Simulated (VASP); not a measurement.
The system is Cr.

```xyz
1
Lattice="-1.4420 1.4420 1.4420 1.4420 -1.4420 1.4420 1.4420 1.4420 -1.4420" Properties=species:S:1:pos:R:3 pbc="T T T"
Cr    0.0000    0.0000    0.0000
```

| Item | Value |
| --- | --- |
| Program | VASP 6.6.1 |
| Task | relaxation of cell and atoms |
| Functional | RPBE |
| Potentials or basis | VASP PAW PBE potentials, release 64 (Cr_pv) |
| Cutoff | 600 eV |
| k mesh | 15 × 15 × 15 |
| Occupations | fermi-dirac, width 0.1 eV |
| Spin | no spin polarisation |

At the start: pressure -4.2 GPa; volume 11.99 Å³/atom.

**Question.** Where does the relaxation end?

**Answer.** Over 3 steps the energy falls by 2.9 meV/atom and the volume is 11.78 Å³/atom (-1.8 %); space group Im-3m (No. 229, to 0.05 Å).

The path:
```
step  energy change (eV)  largest force (eV/Å)  pressure (GPa)  volume (Å³)
   1              0.0000                0.0000           -4.21        11.99
   2              0.0041                0.0000            7.05        11.45
   3             -0.0029                0.0000           -0.03        11.78
```

Final structure:
```cif
data_structure
_symmetry_space_group_name_H-M 'P 1'
_symmetry_Int_Tables_number 1
_cell_length_a 2.4826
_cell_length_b 2.4826
_cell_length_c 2.4826
_cell_angle_alpha 109.471
_cell_angle_beta 109.471
_cell_angle_gamma 109.471
_cell_volume 11.78
loop_
_atom_site_label
_atom_site_type_symbol
_atom_site_fract_x
_atom_site_fract_y
_atom_site_fract_z
_atom_site_occupancy
Cr1 Cr 0.00000 0.00000 0.00000 1
```

Caveat: the PAW data sets were made with another functional, which shifts forces and pressure a little; the run has no spin polarisation.

The RPBE cell relaxation behind this took 22 s of wall time on one MPI rank of Intel Xeon 6975P-C (Granite Rapids). Command: `mpirun -np 1 vasp_std > vasp.out`. The host was shared, so the time is rough.
